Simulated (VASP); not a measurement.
Input of a VASP 6.6.1 run:

The input INCAR:

```
SYSTEM = InP
PREC     = Accurate       ! precision mode
ENCUT    = 500            ! plane-wave cutoff, eV
EDIFF    = 1E-6           ! SCF threshold, eV
ISMEAR   = 0              ! smearing method
SIGMA    = 0.1            ! smearing width, eV
LREAL    = .FALSE.        ! projectors in reciprocal space
LASPH    = .TRUE.         ! aspherical terms in the spheres
NELM     = 120            ! most SCF steps
ALGO     = Normal         ! electronic algorithm
ISIF     = 2              ! what is computed and relaxed
LWAVE    = .FALSE.        ! write WAVECAR
LCHARG   = .TRUE.         ! write CHGCAR
LELF     = .TRUE.         ! ELF
LVHAR    = .TRUE.       
NBANDS   = 26             ! bands
GGA_COMPAT= .FALSE.
```

KPOINTS

```
Automatic mesh
0
G
  4 4 4
  0 0 0
```

File POSCAR:

```
InP
1.0
    4.0412489281      0.0000000000      0.0000000000
    0.0000000000      5.7151890430      0.0000000000
    0.0000000000      0.0000000000      4.2172247553
In P
2 2
Direct
    0.0000000000      0.0000000000      0.0000000000
    0.5000000000      0.5000000000      0.5000000000
    0.0000000000      0.2500000000      0.5000000000
    0.5000000000      0.7500000000      0.0000000000
```

Potentials or basis: VASP PAW LDA potentials, release 64 (In_d, P).

Command:

```bash
$ cat potpaw_LDA.64/In_d/POTCAR potpaw_LDA.64/P/POTCAR > POTCAR
$ mpirun -np 1 vasp_std > vasp.out
```

(1) What does it give for the largest force?

(2) Predict the pressure.

(3) Predict the band gap on the k mesh.

## Answers

(1) 0.382 eV/Å.

(2) 1.4 GPa.

(3) 0.61 eV.

Caveat: the stress differs along the axes, from -2 to 5 GPa; semilocal functionals underestimate gaps, and a narrow one can read as zero; spin-orbit coupling is left out, which moves the levels of the heavy elements.

The LDA single point behind this (4 atoms in its input) took 93 s of wall time on one MPI rank of Intel Xeon 8259CL. The host was shared with other jobs.
